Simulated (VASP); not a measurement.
A run of VASP 6.6.1:

The input INCAR:

```
ALGO = Normal
EDIFF = 1E-6
ENCUT = 520
GGA = PE
ISIF = 2
ISMEAR = 0
LASPH = True
LCHARG = True
LELF = True
LREAL = False
LVHAR = True
LWAVE = False
NBANDS = 30
NELM = 100
PREC = Accurate
SIGMA = 0.01
```

The input KPOINTS:

```
k-points
0
Gamma
  12 12 6
```

File POSCAR:

```
RbNa3Te2
1.0
    5.1353876238      0.0000000000      0.0000000000
   -2.5676938119      4.4473761405      0.0000000000
    0.0000000000      0.0000000000      8.2665953701
Rb Na Te
1 3 2
Direct
    0.0000000000      0.0000000000      0.0000000000
    0.0000000000      0.0000000000      0.5000000000
    0.3333333333      0.6666666667      0.0000000000
    0.3333333333      0.6666666667      0.5000000000
    0.6666666667      0.3333333333      0.2604319107
    0.6666666667      0.3333333333      0.7395680893
```

Potentials or basis: VASP PAW PBE potentials, release 64 (Rb_sv, Na_pv, Te).

The run is started by

```console
$ cat potpaw_PBE.64/Rb_sv/POTCAR potpaw_PBE.64/Na_pv/POTCAR potpaw_PBE.64/Te/POTCAR > POTCAR
$ mpirun -np 1 vasp_std > vasp.out
```

Hardware: 1 thread of AMD EPYC 7R43 64-Core Processor (Zen 3), on a shared host.

Task: Estimate the wall time of this run.

Result: It took 7.8 min on 1 thread of AMD EPYC 7R43 64-Core Processor (Zen 3) (shared host), peak memory 0.52 GiB. Counts: scf iterations 13, k points 76.
